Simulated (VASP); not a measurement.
A run of VASP 6.6.1 is set up as follows.

INCAR

```
SYSTEM = C
PREC = Accurate ; ENCUT = 520
EDIFF = 1E-8 ; ISMEAR = -1
SIGMA = 0.05 ; LREAL = .FALSE.
LASPH = .TRUE. ; NELM = 120
ALGO = Normal ; ISIF = 2
LWAVE = .FALSE. ; LCHARG = .FALSE.
GGA = PE ; LEFG = .TRUE.
NBANDS = 11 ; GGA_COMPAT = .FALSE.
```

KPOINTS

```
Automatic mesh
0
G
  13 13 13
  0 0 0
```

File POSCAR:

```
C
1.0
    0.0000000000      1.8208330871      1.8208330871
    1.8208330871      0.0000000000      1.8208330871
    1.8208330871      1.8208330871      0.0000000000
C
2
Direct
    0.0000000000      0.0000000000      0.0000000000
    0.2500000000      0.2500000000      0.2500000000
```

Potentials or basis: VASP PAW PBE potentials, release 64 (C).

Launch:

```console
$ cat potpaw_PBE.64/C/POTCAR > POTCAR
$ mpirun -np 1 vasp_std > vasp.out
```

(1) What does it give for the pressure?

(2) What does it give for the band gap on the k mesh?

Answers

(1) -22.2 GPa.

(2) 4.01 eV (least direct gap 5.42 eV).

Caveat: the cell stands under tension; an odd mesh through Γ misses points on the zone boundary, where band edges can lie.

The VASP run behind this (2 atoms in its input) took 9.9 s of wall time on one MPI rank of Intel Xeon 8481C. The host was shared with other jobs.
